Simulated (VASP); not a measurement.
# Ti (P6_3/mmc) in VASP: relaxation of cell and atoms with PBE

Aim: the relaxation of cell and atoms of Ti with PBE.

Program: VASP 6.6.1. These are calculated values, not measurements. Logs are shortened: lines on timing, memory, paths and dates and some standing lists are left out, and cuts for length are marked.

### Step 1. The cell of the first run

The structure is hexagonal, space group P6_3/mmc (No. 194). Conventional cell: a = 2.951 Å, b = 2.951 Å, c = 4.684 Å, α = 90.00°, β = 90.00°, γ = 120.00°. Within 3.8 Å of Ti (site symmetry -6m2) lie 12 Ti at 2.90 to 2.95 Å.

### Step 2. Relaxation of cell and atoms, PBE

File INCAR:

```
SYSTEM = Ti
ALGO = Normal
EDIFF = 1E-7
EDIFFG = -0.01
ENCUT = 500
GGA = PE
GGA_COMPAT = .False.
IBRION = 2
ISIF = 3
ISMEAR = -1
LASPH = .True.
LCHARG = .False.
LREAL = .False.
LWAVE = .False.
NELM = 120
NELMIN = 4
NSW = 80
PREC = Accurate
SIGMA = 0.1
```

File KPOINTS:

```
k-points
0
Gamma
  8 8 5
  0 0 0
```

File POSCAR:

```
Ti
1.0
    1.4755000000     -2.5556409666      0.0000000000
    1.4755000000      2.5556409666      0.0000000000
    0.0000000000      0.0000000000      4.6840000000
Ti
2
Direct
    0.3333333333      0.6666666667      0.2500000000
    0.6666666667      0.3333333333      0.7500000000
```

Potentials or basis: VASP PAW PBE potentials, release 64 (Ti_sv).

Command:

```bash
$ cat potpaw_PBE.64/Ti_sv/POTCAR > POTCAR
$ mpirun -np 1 vasp_std > vasp.out
```

OUTCAR:

```text
SYSTEM = Ti
   EDIFF = 1E-7
   EDIFFG = -0.01
   ENCUT = 500
   GGA = PE
   IBRION = 2
   ISIF = 3
   ISMEAR = -1
   LASPH = .True.
   LREAL = .False.
   NELM = 120
   NELMIN = 4
   NSW = 80
   PREC = Accurate

 ion  position               nearest neighbor table
   1  0.333  0.667  0.250-   2 2.90   2 2.90   2 2.90   2 2.90   2 2.90   2 2.90
   2  0.667  0.333  0.750-   1 2.90   1 2.90   1 2.90   1 2.90   1 2.90   1 2.90

  LATTYP: Found a hexagonal cell.
 ALAT       =     2.9510000000
 C/A-ratio  =     1.5872585564

  Lattice vectors:

 A1 = (   1.4755000000,  -2.5556409666,   0.0000000000)
 A2 = (   1.4755000000,   2.5556409666,   0.0000000000)
 A3 = (   0.0000000000,   0.0000000000,   4.6840000000)

Analysis of symmetry for initial positions (statically):
=====================================================================
 Subroutine PRICEL returns:
 Original cell was already a primitive cell.

 Routine SETGRP: Setting up the symmetry group for a
 hexagonal supercell.

 Subroutine GETGRP returns: Found 24 space group operations
 (whereof 12 operations were pure point group operations)
 out of a pool of 24 trial point group operations.

The static configuration has the point symmetry D_3d.
 The point group associated with its full space group is D_6h.

Analysis of symmetry for dynamics (positions and initial velocities):
=====================================================================
 Subroutine PRICEL returns:
 Original cell was already a primitive cell.

 Routine SETGRP: Setting up the symmetry group for a
 hexagonal supercell.

 Subroutine GETGRP returns: Found 24 space group operations
 (whereof 12 operations were pure point group operations)
 out of a pool of 24 trial point group operations.

The dynamic configuration has the point symmetry D_3d.
 The point group associated with its full space group is D_6h.

 Subroutine INISYM returns: Found 24 space group operations
 (whereof 12 operations are pure point group operations),
 and found     1 'primitive' translations

----------------------------------------------------------------------------------------

                                     Primitive cell

  volume of cell :      35.3253

  direct lattice vectors                    reciprocal lattice vectors
     1.475500000 -2.555640967  0.000000000     0.338868180 -0.195645635  0.000000000
     1.475500000  2.555640967  0.000000000     0.338868180  0.195645635  0.000000000
     0.000000000  0.000000000  4.684000000     0.000000000  0.000000000  0.213492741

  length of vectors
     2.951000000  2.951000000  4.684000000     0.391291270  0.391291270  0.213492741

  position of ions in fractional coordinates (direct lattice)
     0.333333333  0.666666667  0.250000000
     0.666666667  0.333333333  0.750000000

  ion indices of the primitive-cell ions
   primitive index   ion index
                 1           1
                 2           2

----------------------------------------------------------------------------------------

 KPOINTS: k-points

Automatic generation of k-mesh.
 Grid dimensions read from file:
 generate k-points for:    8    8    5

 Generating k-lattice:

  Cartesian coordinates                     Fractional coordinates (reciprocal lattice)
     0.042358523 -0.024455704  0.000000000     0.125000000 -0.000000000  0.000000000
     0.042358523  0.024455704  0.000000000    -0.000000000  0.125000000  0.000000000
     0.000000000  0.000000000  0.042698548     0.000000000  0.000000000  0.200000000

  Length of vectors
     0.048911409  0.048911409  0.042698548

  Shift w.r.t. Gamma in fractional coordinates (k-lattice)
     0.000000000  0.000000000  0.000000000

 Subroutine IBZKPT returns following result:
 ===========================================

 Found     30 irreducible k-points:

 Following reciprocal coordinates:
            Coordinates               Weight
  0.000000  0.000000  0.000000      1.000000
  0.125000  0.000000  0.000000      6.000000
  0.250000  0.000000  0.000000      6.000000
  0.375000 -0.000000  0.000000      6.000000
  0.500000  0.000000  0.000000      3.000000
  0.125000  0.125000  0.000000      6.000000
[... 16 lines left out ...]
  0.250000  0.000000  0.400000     12.000000
  0.375000 -0.000000  0.400000     12.000000
 [... further k-points ...]
   k-points           NKPTS =     30   k-points in BZ     NKDIM =     30   number of bands    NBANDS=     16
   number of dos      NEDOS =    301   number of ions     NIONS =      2
   total plane-waves  NPLWV =  20736
   dimension x,y,z NGX =    24 NGY =   24 NGZ =   36
   dimension x,y,z NGXF=    48 NGYF=   48 NGZF=   72
   ions per type =               2
   NGX,Y,Z   is equivalent  to a cutoff of  13.52, 13.52, 12.78 a.u.
   NGXF,Y,Z  is equivalent  to a cutoff of  27.04, 27.04, 25.55 a.u.
 SYSTEM =  Ti
   PREC   = accura    normal or accurate (medium, high low for compatibility)
   ISTART =      0    job   : 0-new  1-cont  2-samecut
   ICHARG =      2    charge: 1-file 2-atom 10-const
   ISPIN  =      1    spin polarized calculation?
   LNONCOLLINEAR =      F non collinear calculations
   LSORBIT =      F    spin-orbit coupling
   LASPH  =      T    aspherical Exc in radial PAW
   ENCUT  =  500.0 eV  36.75 Ry    6.06 a.u.   5.38  5.38  8.54*2*pi/ulx,y,z
   NELM   =    120;   NELMIN=  4; NELMDL= -5     # of ELM steps
   EDIFF  = 0.1E-06   stopping-criterion for ELM
   LREAL  =      F    real-space projection
   EDIFFG = -.1E-01   stopping-criterion for IOM
   NSW    =     80    number of steps for IOM
   IBRION =      2    ionic relax: 0-MD 1-quasi-New 2-CG
   NFREE  =      1    steps in history (QN), initial steepest desc. (CG)
   ISIF   =      3    stress and relaxation
   ISYM   =      2    0-nonsym 1-usesym 2-fastsym
   POTIM  = 0.5000    time-step for ionic-motion
   TEBEG  =    0.0;   TEEND  =   0.0 temperature during run
   PSTRESS=    0.0 pullay stress
   NELECT =      24.0000    total number of electrons
   NUPDOWN=      -1.0000    fix difference up-down
   EMIN   =  10.00;   EMAX   =-10.00  energy-range for DOS
   EFERMI =   0.00;   METHOD = LEGACY
   ISMEAR =    -1;   SIGMA  =   0.10  broadening in eV -4-tet -1-fermi 0-gaus
   EFERMI_NEDOS =   21; number of points for ismear=-14 and -15
   IALGO  =     38    algorithm
   IMIX   =      4    mixing-type and parameters
     AMIX     =   0.40;   BMIX     =  1.00
     AMIX_MAG =   1.60;   BMIX_MAG =  1.00
  volume/ion in A,a.u.               =      17.66       119.19
  Fermi-wavevector in a.u.,A,eV,Ry     =   1.439185  2.719665 28.181111  2.071253
  Thomas-Fermi vector in A             =   2.558069
   LORBIT       =      0    0 simple, 1 ext, 2 COOP (PROOUT), +10 PAW based schemes
   GGA     = PE    functional components
   LHFCALC =     F    Hartree Fock is set to
   AEXX    =    0.0000 exact exchange contribution
   IVDW    =     0    specifies the selected vdW correction
   LEPSILON=     F    determine dielectric tensor
   LRPA    =     F    only Hartree local field effects (RPA)
 conjugate gradient relaxation of ions
 non-spin polarized calculation
  energy-cutoff  :      500.00
  volume of cell :       35.33
 maximum number of plane-waves:       929
 NGX is ok and might be reduce to    24

--------------------------------------- Ionic step        1  -------------------------------------------

 number of electron      24.0000002 magnetization

 Free energy of the ion-electron system (eV)
  ---------------------------------------------------
  ext. energy  EPLUGINS =         0.00000000
  ---------------------------------------------------
  free energy    TOTEN  =       -15.70465097 eV

  energy without entropy =      -15.62740439  energy(sigma->0) =      -15.66602768

------------------------ aborting loop because EDIFF is reached ----------------------------------------

  FORCE on cell =-STRESS in cart. coord.  units (eV):
  Direction    XX          YY          ZZ          XY          YZ          ZX
  --------------------------------------------------------------------------------------
  -------------------------------------------------------------------------------------
  Total       -0.3753025     -0.3753025     -0.4456240      0.0000000     -0.0000000      0.0000000
  in kB      -17.0218221    -17.0218221    -20.2112528      0.0000000     -0.0000000      0.0000000
  external PRESSURE =     -18.0849657 kB  Pullay stress =       0.0000000 kB
[... 129 lines left out ...]
  energy  without entropy=      -15.6325634054  energy(sigma->0) =      -15.67029722

--------------------------------------- Ionic step        5  -------------------------------------------

 number of electron      24.0000001 magnetization

 Free energy of the ion-electron system (eV)
  ---------------------------------------------------
  ext. energy  EPLUGINS =         0.00000000
  ---------------------------------------------------
  free energy    TOTEN  =       -15.70804839 eV

  energy without entropy =      -15.63264260  energy(sigma->0) =      -15.67034549

 E-fermi :   8.3161     XC(G=0): -11.4982

 val. band max:        8.2771056536   @ k =   0.3750   0.2500   0.4000
 cond. band min:       8.3205114427   @ k =   0.0000   0.0000   0.4000
 fundamental gap:      0.0434057890
 Fermi energy:         8.3161305313

 k-point     1 :       0.0000    0.0000    0.0000
  band No.  band energies     occupation
      1     -48.5153      2.00000
      2     -48.3787      2.00000
      3     -25.1012      2.00000
      4     -24.4616      2.00000
      5     -24.4616      2.00000
      6     -24.3926      2.00000
[... 8 lines left out ...]
     15       9.6136      0.00000
     16       9.6136      0.00000
[... 420 lines left out ...]
  band No.  band energies     occupation
      1     -48.3964      2.00000
      2     -48.3758      2.00000
      3     -24.9647      2.00000
      4     -24.9091      2.00000
      5     -24.5997      2.00000
      6     -24.5285      2.00000
[... 8 lines left out ...]
     15       9.6781      0.00000
     16      10.4330      0.00000

 [... further k-points ...]

------------------------ aborting loop because EDIFF is reached ----------------------------------------

  FORCE on cell =-STRESS in cart. coord.  units (eV):
  Direction    XX          YY          ZZ          XY          YZ          ZX
  --------------------------------------------------------------------------------------
  -------------------------------------------------------------------------------------
  Total        0.0125852      0.0125852     -0.0035947      0.0000000      0.0000000     -0.0000000
  in kB        0.5806186      0.5806186     -0.1658419      0.0000000      0.0000000     -0.0000000
  external PRESSURE =       0.3317985 kB  Pullay stress =       0.0000000 kB
[... 17 lines left out ...]
  FREE ENERGIE OF THE ION-ELECTRON SYSTEM (eV)
  ---------------------------------------------------
  free  energy   TOTEN  =       -15.7080483854 eV

  energy  without entropy=      -15.6326425984  energy(sigma->0) =      -15.67034549

 reached required accuracy - stopping structural energy minimisation
```

Run time: 70 s. Hardware: 1 thread of Intel Xeon 8481C, shared host; peak memory 0.16 GiB.

Results:

- Free energy: -15.7080 eV
- Relaxed volume: 17.36 Å³/atom
- Relaxed cell: a = 2.936 Å, b = 2.936 Å, c = 4.652 Å, α = 90.00°, β = 90.00°, γ = 120.00°
- Space group after relaxing (to 0.1 Å): P6_3/mmc (No. 194)
- Energy gained by relaxing: 1.7 meV/atom
- Ionic steps: 5
- Pressure after relaxing: 0.0 GPa
- Band gap on the k mesh: zero (bands 12 and 13 overlap by 0.99 eV)

Step by step:
```csv
step,energy change (eV),largest force (eV/Å),pressure (GPa),volume (Å³)
1,0.0000,0.0000,-1.81,35.33
2,-0.0016,0.0000,1.40,34.32
3,-0.0034,0.0000,0.00,34.74
4,-0.0034,0.0000,0.04,34.73
5,-0.0034,0.0000,0.03,34.73
```

Final structure:
```
Ti
1.0
     1.46807   -2.54277    0.00000
     1.46807    2.54277    0.00000
     0.00000    0.00000    4.65154
Ti
2
Direct
  0.33333 0.66667 0.25000
  0.66667 0.33333 0.75000
```

The gap in the log of VASP goes by the Fermi energy; the results here count the filled bands.